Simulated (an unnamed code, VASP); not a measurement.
## Two plane-wave programs on NaC2

INCAR

```
SYSTEM = NaC2
PREC = Accurate ; ENCUT = 1130
EDIFF = 1E-7 ; ISMEAR = 0
SIGMA = 0.1 ; LREAL = .FALSE.
LASPH = .TRUE. ; NELM = 120
ALGO = Normal ; ISIF = 3
LWAVE = .FALSE. ; LCHARG = .FALSE.
GGA = PE ; IBRION = 2
NSW = 90 ; EDIFFG = -0.04
GGA_COMPAT = .FALSE. ; NELMIN = 4
```

Contents of KPOINTS:

```
Automatic mesh
0
G
  4 4 6
  0 0 0
```

The input POSCAR:

```
NaC2
1.0
    4.9096357645      0.0000000000      0.0000000000
    0.0000000000      4.9096357645      0.0000000000
    0.0000000000      0.0000000000      3.1623013120
Na C
2 4
Direct
    0.0000000000      0.0000000000      0.0000000000
    0.5000000000      0.5000000000      0.5000000000
    0.3060000000      0.3060000000      0.0000000000
    0.1940000000      0.8060000000      0.5000000000
    0.6940000000      0.6940000000      0.0000000000
    0.8060000000      0.1940000000      0.5000000000
```

Input for the unnamed code:

```yaml
crystal:
  lattice:
    - [4.9096357645, 0.0, 0.0]
    - [0.0, 4.9096357645, 0.0]
    - [0.0, 0.0, 3.162301312]
  atoms:
    - { symbol: Na, position: [0.0, 0.0, 0.0] }
    - { symbol: Na, position: [0.5, 0.5, 0.5] }
    - { symbol: C, position: [0.306, 0.306, 0.0] }
    - { symbol: C, position: [0.194, 0.806, 0.5] }
    - { symbol: C, position: [0.694, 0.694, 0.0] }
    - { symbol: C, position: [0.806, 0.194, 0.5] }
basis:
  ecutwfc: 420
kpoints:
  mp_grid: { grid: [4, 4, 6] }
hamiltonian:
  xc: pbe
scf:
  occupations: { method: gaussian, width: 0.1 }
  lower_state_search: "off"
output:
  forces: true
  stress: true
  eigenvalues: true
relax:
  adjacent_minimum: "off"
  f_tol: 0.04
  max_steps: 70
  cell: { stress_tol: 0.4 }
```

Alike in both runs: task relaxation of cell and atoms; functional PBE; k mesh 4 × 4 × 6; occupations gaussian, width 0.1 eV; no spin polarisation.

|  | VASP | unnamed code |
| --- | --- | --- |
| version | VASP 6.6.1 | unnamed code |
| potentials or method | VASP PAW PBE potentials, release 64 (Na_sv, C) | scalar-relativistic, plane waves, PAW |
| plane-wave cutoff (eV) | 1130 | 420 |
| valence electrons in the cell | 34 | 34 |

|  | VASP | unnamed code | unnamed code less VASP |
| --- | --- | --- | --- |
| gap on the k mesh at the Fermi level, each at its own relaxed structure (eV) | none | none | - |
| relaxed volume (Å³/atom) | 16.63 | 17.69 | +1.057 |
| relaxed length of the cell vector where the two differ most in proportion (Å) | 4.767 | 5.244 | +0.4765 |

A gap of «none» marks a metal or a gap that the smearing closes. One of these differences is far larger than is usual between the two programs; its cause wasn't traced.

Noted on VASP's run: the volume moved by over 15 %.

Run times:

- unnamed code: 86 s of wall time on 1 thread of an Arm Neoverse V1, started by `dft run input.yaml --threads 1 --pin off --max-ram 2560MiB --backend cpu --events-out ev --progress --plain --runs-dir out`.

Each run was timed once on a shared host, so it is rough. The unnamed code's time covers its whole relaxation, of 26 steps. The unnamed code was a development build.
